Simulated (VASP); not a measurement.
# SiC in VASP: relaxation of the atoms with PBEsol

Aim: the relaxation of the atoms of SiC with PBEsol.

Program: VASP 6.6.1. These are calculated values, not measurements. Logs are shortened: lines on timing, memory, paths and dates and some standing lists are left out, and cuts for length are marked.

### 1 The cell of the first run

The cell holds a slab with vacuum, 6 atoms: a = 3.081 Å, b = 3.081 Å, c = 22.659 Å, α = 90.00°, β = 90.00°, γ = 120.00°.

### 2 Relaxation of the atoms, PBEsol

Input file INCAR:

```
SYSTEM = SiC
  PREC = Accurate
  ENCUT = 520
  EDIFF = 1E-7
  ISMEAR = 0
  SIGMA = 0.05
  LREAL = .False.
  LASPH = .True.
  NELM = 60
  ALGO = Normal
  ISIF = 2
  LWAVE = .False.
  LCHARG = .False.
  LDIPOL = .True.
  IDIPOL = 3
  DIPOL = 0.5 0.5 0.500
  GGA = PS
  IBRION = 2
  NSW = 90
  EDIFFG = -0.03
  ISYM = 0
```

Input file KPOINTS:

```
Automatic mesh
0
Gamma
  9 9 1
  0 0 0
```

Input file POSCAR:

```
SiC
1.0
    3.0806203173      0.0000000000      0.0000000000
   -1.5403101587      2.6678954542      0.0000000000
    0.0000000000      0.0000000000     22.6594609016
C Si
3 3
Selective dynamics
Direct
    0.0000000000      0.0000000000      0.3751192509  F F F
    0.3333333333      0.6666666667      0.4861243612  F F F
    0.6666666667      0.3333333333      0.5971294715  T T T
    0.3333333333      0.6666666667      0.4028705285  F F F
    0.6666666667      0.3333333333      0.5138756388  T T T
    0.0000000000      0.0000000000      0.6248807491  T T T
```

Potentials or basis: VASP PAW PBE potentials, release 64 (C, Si).

On the command line:

```bash
cat potpaw_PBE.64/C/POTCAR potpaw_PBE.64/Si/POTCAR > POTCAR
mpirun -np 1 vasp_std > vasp.out
```

OUTCAR:

```text
SYSTEM = SiC
   PREC = Accurate
   ENCUT = 520
   EDIFF = 1E-7
   ISMEAR = 0
   LREAL = .False.
   LASPH = .True.
   NELM = 60
   ISIF = 2
   GGA = PS
   IBRION = 2
   NSW = 90
   EDIFFG = -0.03
   ISYM = 0

 ion  position               nearest neighbor table
   1  0.000  0.000  0.375-   4 1.89   4 1.89   4 1.89
   2  0.333  0.667  0.486-   4 1.89   5 1.89   5 1.89   5 1.89
   3  0.667  0.333  0.597-   5 1.89   6 1.89   6 1.89   6 1.89
   4  0.333  0.667  0.403-   2 1.89   1 1.89   1 1.89   1 1.89   5 3.08   5 3.08   5 3.08
   5  0.667  0.333  0.514-   3 1.89   2 1.89   2 1.89   2 1.89   4 3.08   4 3.08   6 3.08   6 3.08
                             6 3.08   4 3.08
   6  0.000  0.000  0.625-   3 1.89   3 1.89   3 1.89   5 3.08   5 3.08   5 3.08

IMPORTANT INFORMATION: All symmetrisations will be switched off!
NOSYMM: (Re-)initialisation of all symmetry stuff for point group C_1.

----------------------------------------------------------------------------------------

                                     Primitive cell

  volume of cell :     186.2330

  direct lattice vectors                    reciprocal lattice vectors
     3.080620317  0.000000000  0.000000000     0.324609948  0.187413641  0.000000000
    -1.540310159  2.667895454  0.000000000     0.000000000  0.374827281  0.000000000
     0.000000000  0.000000000 22.659460902     0.000000000  0.000000000  0.044131677

  length of vectors
     3.080620317  3.080620317 22.659460902     0.374827281  0.374827281  0.044131677

  position of ions in fractional coordinates (direct lattice)
     0.000000000  0.000000000  0.375119251
     0.333333333  0.666666667  0.486124361
     0.666666667  0.333333333  0.597129471
     0.333333333  0.666666667  0.402870529
     0.666666667  0.333333333  0.513875639
     0.000000000  0.000000000  0.624880749

  ion indices of the primitive-cell ions
   primitive index   ion index
                 1           1
                 2           2
                 3           3
                 4           4
                 5           5
                 6           6

----------------------------------------------------------------------------------------

 KPOINTS: Automatic mesh

Automatic generation of k-mesh.
 Grid dimensions read from file:
 generate k-points for:    9    9    1

 Generating k-lattice:

  Cartesian coordinates                     Fractional coordinates (reciprocal lattice)
     0.036067772  0.020823738  0.000000000     0.111111111  0.000000000  0.000000000
     0.000000000  0.041647476  0.000000000     0.000000000  0.111111111  0.000000000
     0.000000000  0.000000000  0.044131677     0.000000000  0.000000000  1.000000000

  Length of vectors
     0.041647476  0.041647476  0.044131677

  Shift w.r.t. Gamma in fractional coordinates (k-lattice)
     0.000000000  0.000000000  0.000000000

 Subroutine IBZKPT returns following result:
 ===========================================

 Found     41 irreducible k-points:

 Following reciprocal coordinates:
            Coordinates               Weight
  0.000000  0.000000  0.000000      1.000000
  0.111111  0.000000  0.000000      2.000000
  0.000000  0.111111  0.000000      2.000000
 -0.111111  0.111111  0.000000      2.000000
  0.222222  0.000000  0.000000      2.000000
  0.000000  0.222222  0.000000      2.000000
[... 16 lines left out ...]
  0.333333  0.111111  0.000000      2.000000
 -0.111111  0.444444  0.000000      2.000000
 [... further k-points ...]
   k-points           NKPTS =     41   k-points in BZ     NKDIM =     41   number of bands    NBANDS=     16
   number of dos      NEDOS =    301   number of ions     NIONS =      6
   total plane-waves  NPLWV = 103680
   dimension x,y,z NGX =    24 NGY =   24 NGZ =  180
   dimension x,y,z NGXF=    48 NGYF=   48 NGZF=  360
   ions per type =               3   3
   NGX,Y,Z   is equivalent  to a cutoff of  12.95, 12.95, 13.21 a.u.
   NGXF,Y,Z  is equivalent  to a cutoff of  25.90, 25.90, 26.41 a.u.
 SYSTEM =  SiC
   PREC   = accura    normal or accurate (medium, high low for compatibility)
   ISTART =      0    job   : 0-new  1-cont  2-samecut
   ICHARG =      2    charge: 1-file 2-atom 10-const
   ISPIN  =      1    spin polarized calculation?
   LNONCOLLINEAR =      F non collinear calculations
   LSORBIT =      F    spin-orbit coupling
   LASPH  =      T    aspherical Exc in radial PAW
   ENCUT  =  520.0 eV  38.22 Ry    6.18 a.u.   5.73  5.73 42.13*2*pi/ulx,y,z
   NELM   =     60;   NELMIN=  2; NELMDL= -5     # of ELM steps
   EDIFF  = 0.1E-06   stopping-criterion for ELM
   LREAL  =      F    real-space projection
   EDIFFG = -.3E-01   stopping-criterion for IOM
   NSW    =     90    number of steps for IOM
   IBRION =      2    ionic relax: 0-MD 1-quasi-New 2-CG
   NFREE  =      1    steps in history (QN), initial steepest desc. (CG)
   ISIF   =      2    stress and relaxation
   ISYM   =      0    0-nonsym 1-usesym 2-fastsym
   POTIM  = 0.5000    time-step for ionic-motion
   TEBEG  =    0.0;   TEEND  =   0.0 temperature during run
   PSTRESS=    0.0 pullay stress
   NELECT =      24.0000    total number of electrons
   NUPDOWN=      -1.0000    fix difference up-down
   EMIN   =  10.00;   EMAX   =-10.00  energy-range for DOS
   EFERMI =   0.00;   METHOD = LEGACY
   ISMEAR =     0;   SIGMA  =   0.05  broadening in eV -4-tet -1-fermi 0-gaus
   EFERMI_NEDOS =   21; number of points for ismear=-14 and -15
   IALGO  =     38    algorithm
   IMIX   =      4    mixing-type and parameters
     AMIX     =   0.40;   BMIX     =  1.00
     AMIX_MAG =   1.60;   BMIX_MAG =  1.00
  volume/ion in A,a.u.               =      31.04       209.46
  Fermi-wavevector in a.u.,A,eV,Ry     =   0.826913  1.562639  9.303457  0.683785
  Thomas-Fermi vector in A             =   1.939027
   LORBIT       =      0    0 simple, 1 ext, 2 COOP (PROOUT), +10 PAW based schemes
   GGA     = PS    functional components
   LHFCALC =     F    Hartree Fock is set to
   AEXX    =    0.0000 exact exchange contribution
   IVDW    =     0    specifies the selected vdW correction
   LEPSILON=     F    determine dielectric tensor
   LRPA    =     F    only Hartree local field effects (RPA)
 conjugate gradient relaxation of ions
 non-spin polarized calculation
 Gauss-broadening in eV      SIGMA  =   0.05
  energy-cutoff  :      520.00
  volume of cell :      186.23
 maximum number of plane-waves:      5028
   NGX = 11   NGY = 11   NGZ = 85

 dipolmoment           0.000000      0.000000      0.076221 electrons x Angstroem

--------------------------------------- Ionic step        1  -------------------------------------------

 number of electron      24.0000000 magnetization

 Free energy of the ion-electron system (eV)
  ---------------------------------------------------
  ext. energy  EPLUGINS =         0.00000000
  ---------------------------------------------------
  free energy    TOTEN  =       -43.49929532 eV

  energy without entropy =      -43.49481832  energy(sigma->0) =      -43.49705682

------------------------ aborting loop because EDIFF is reached ----------------------------------------

  FORCE on cell =-STRESS in cart. coord.  units (eV):
  Direction    XX          YY          ZZ          XY          YZ          ZX
  --------------------------------------------------------------------------------------
  -------------------------------------------------------------------------------------
  Total       -0.3620640     -0.3620627      0.0664933      0.0000012     -0.0000001      0.0000002
  in kB       -3.1148657     -3.1148547      0.5720474      0.0000102     -0.0000007      0.0000013
  external PRESSURE =      -1.8858910 kB  Pullay stress =       0.0000000 kB
[... 101 lines left out ...]
  FREE ENERGIE OF THE ION-ELECTRON SYSTEM (eV)
  ---------------------------------------------------
  free  energy   TOTEN  =       -43.5617623649 eV

  energy  without entropy=      -43.5584941228  energy(sigma->0) =      -43.56012824

[... ionic steps 4 to 7 ...]

--------------------------------------- Ionic step        8  -------------------------------------------

 number of electron      24.0000000 magnetization

------------------------ aborting loop because EDIFF is reached ----------------------------------------

  FORCE on cell =-STRESS in cart. coord.  units (eV):
  Direction    XX          YY          ZZ          XY          YZ          ZX
  --------------------------------------------------------------------------------------
  -------------------------------------------------------------------------------------
  Total        0.4126136      0.4126216      0.2788048      0.0000017      0.0000030     -0.0000007
  in kB        3.5497481      3.5498168      2.3985802      0.0000150      0.0000256     -0.0000056
  external PRESSURE =       3.1660484 kB  Pullay stress =       0.0000000 kB
[... 65 lines left out ...]
  energy  without entropy=      -43.5653049659  energy(sigma->0) =      -43.56709246

--------------------------------------- Ionic step       10  -------------------------------------------

 number of electron      24.0000000 magnetization

 dipolmoment           0.000000      0.000000     -0.118348 electrons x Angstroem

 Free energy of the ion-electron system (eV)
  ---------------------------------------------------
  ext. energy  EPLUGINS =         0.00000000
  ---------------------------------------------------
  free energy    TOTEN  =       -43.56892268 eV

  energy without entropy =      -43.56538610  energy(sigma->0) =      -43.56715439

 E-fermi :  -0.5455     XC(G=0):  -4.5873

 val. band max:       -0.5876776258   @ k =   0.4444   0.4444   0.0000
 cond. band min:      -0.5377159681   @ k =  -0.2222   0.4444   0.0000
 fundamental gap:      0.0499616577
 Fermi energy:        -0.5454650783

 k-point     1 :       0.0000    0.0000    0.0000
  band No.  band energies     occupation
      1     -16.9907      2.00000
      2     -15.5518      2.00000
      3     -13.2745      2.00000
      4      -8.9125      2.00000
      5      -5.6239      2.00000
      6      -3.3241      2.00000
[... 8 lines left out ...]
     15       3.5726      0.00000
     16       4.3758      0.00000
[... 420 lines left out ...]
  band No.  band energies     occupation
      1     -14.4649      2.00000
      2     -13.2724      2.00000
      3     -11.0313      2.00000
      4      -9.4279      2.00000
      5      -8.5941      2.00000
      6      -6.9066      2.00000
[... 8 lines left out ...]
     15       3.1741      0.00000
     16       4.1024      0.00000

 [... further k-points ...]

------------------------ aborting loop because EDIFF is reached ----------------------------------------

 vacuum level on the upper side and lower side of the slab       (xc-potential included)        -1.288         1.254

  FORCE on cell =-STRESS in cart. coord.  units (eV):
  Direction    XX          YY          ZZ          XY          YZ          ZX
  --------------------------------------------------------------------------------------
  -------------------------------------------------------------------------------------
  Total        0.4000278      0.4000195      0.3235882      0.0000001     -0.0000041      0.0000007
  in kB        3.4414719      3.4413999      2.7838554      0.0000013     -0.0000352      0.0000062
  external PRESSURE =       3.2222424 kB  Pullay stress =       0.0000000 kB

 VOLUME and BASIS-vectors are now :
 -----------------------------------------------------------------------------
  energy-cutoff  :      520.00
  volume of cell :      186.23
      direct lattice vectors                 reciprocal lattice vectors
     3.080620317  0.000000000  0.000000000     0.324609948  0.187413641  0.000000000
    -1.540310159  2.667895454  0.000000000     0.000000000  0.374827281  0.000000000
     0.000000000  0.000000000 22.659460902     0.000000000  0.000000000  0.044131677
[... 12 lines left out ...]
  FREE ENERGIE OF THE ION-ELECTRON SYSTEM (eV)
  ---------------------------------------------------
  free  energy   TOTEN  =       -43.5689226809 eV

  energy  without entropy=      -43.5653861039  energy(sigma->0) =      -43.56715439

 reached required accuracy - stopping structural energy minimisation

 vacuum level on the upper side and lower side of the slab         3.476         6.075
```

It took 16 min on 1 thread of Intel Xeon Platinum 8488C (Sapphire Rapids), shared host; peak memory 0.37 GiB.

What came out:

| Quantity | Value |
| --- | --- |
| Free energy | -43.5689 eV |
| Energy gained by relaxing | 11.6 meV/atom |
| Ionic steps | 10 |
| Band gap on the k mesh | zero (bands 12 and 13 overlap by 0.14 eV) |

Step by step:
| step | energy change (eV) | largest force on free atoms (eV/Å) | pressure (GPa) |
| --- | --- | --- | --- |
| 1 | 0.0000 | 1.2280 | -0.19 |
| 2 | -0.0624 | 0.2811 | -0.03 |
| 3 | -0.0625 | 0.2942 | -0.04 |
| 4 | -0.0666 | 0.1334 | 0.05 |
| 5 | -0.0671 | 0.0859 | 0.09 |
| 6 | -0.0679 | 0.0777 | 0.13 |
| 7 | -0.0694 | 0.0514 | 0.26 |
| 8 | -0.0695 | 0.0404 | 0.32 |
| 9 | -0.0696 | 0.0373 | 0.33 |
| 10 | -0.0696 | 0.0075 | 0.32 |

Final structure:
```
C Si
1.0
     3.08062    0.00000    0.00000
    -1.54031    2.66790    0.00000
     0.00000    0.00000   22.65946
C Si
3 3
Direct
  0.00000 0.00000 0.37512
  0.33333 0.66667 0.48612
  0.66667 0.33333 0.59877
  0.33333 0.66667 0.40287
  0.66667 0.33333 0.51173
  0.00000 0.00000 0.62116
```

Levels at points of the mesh, in eV from the Fermi level:
| k point | band 9 | band 10 | band 11 | band 12 | band 13 | band 14 | band 15 | band 16 |
| --- | --- | --- | --- | --- | --- | --- | --- | --- |
| (0.00, 0.00, 0.00) | -1.92 | -1.06 | 0.10 | 0.10 | 0.41 | 3.89 | 4.12 | 4.92 |

Caveat: the PAW data sets were made with another functional, which shifts forces and pressure a little.

The gap in the log of VASP goes by the Fermi energy; the results here count the filled bands.